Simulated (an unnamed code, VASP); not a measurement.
## TaSe2: VASP beside the unnamed code

```xyz
3
Lattice="3.4181 0.0000 0.0000 -1.7090 2.9601 0.0000 0.0000 0.0000 25.1600" Properties=species:S:1:pos:R:3 pbc="T T T"
Se    0.0000    1.9734   14.1502
Se    0.0000    1.9734   17.4754
Ta    0.0000    0.0000   15.8019
```

Alike in both runs: task single point; functional PBEsol; dispersion D3(BJ); k mesh 12 × 12 × 1; occupations gaussian, width 0.04 eV; no spin polarisation.

```csv
,VASP,unnamed code
version,VASP 6.6.1,unnamed code
potentials or method,"VASP PAW PBE potentials, release 64 (Se, Ta_pv), cutoff 400 eV","scalar-relativistic, plane waves, PAW"
valence electrons in the cell,23,45
```

VASP gave:

| Quantity | Value |
| --- | --- |
| gap on the k mesh at the Fermi level (eV) | none |
| rms of the force components (eV/Å) | 0.102 |

Task: Estimate the unnamed code's values.

Result: gap on the k mesh at the Fermi level (eV): none; rms of the force components (eV/Å): 0.095.

VASP's potentials were made for PBE, not for PBEsol, and the unnamed code warns of the same on its side. A gap of «none» marks a metal or a gap that the smearing closes. VASP's potentials hold 23 valence electrons a cell and the unnamed code's 45, so a difference there can come from the potentials and not from the codes.

Spin-orbit coupling is off throughout.

Time and hardware:

|  | VASP | unnamed code |
| --- | --- | --- |
| wall time | not given | 5.7 s |
| run on | 1 core | 2 threads |
| processor | AMD EPYC 7R43 (Zen 3) | Intel Xeon 6975P-C (Granite Rapids) |
| launch command | `mpirun -np 1 vasp_std > vasp.out` | `dft run input.yaml --threads 2 --pin off --max-ram 5120MiB --backend cpu --events-out ev --progress --plain --runs-dir out` |

Each time is that of a single run on a host shared with other jobs, which can slow it. A time includes anything else that the run computed. The unnamed code was a development build. These times show the scale of the cost.
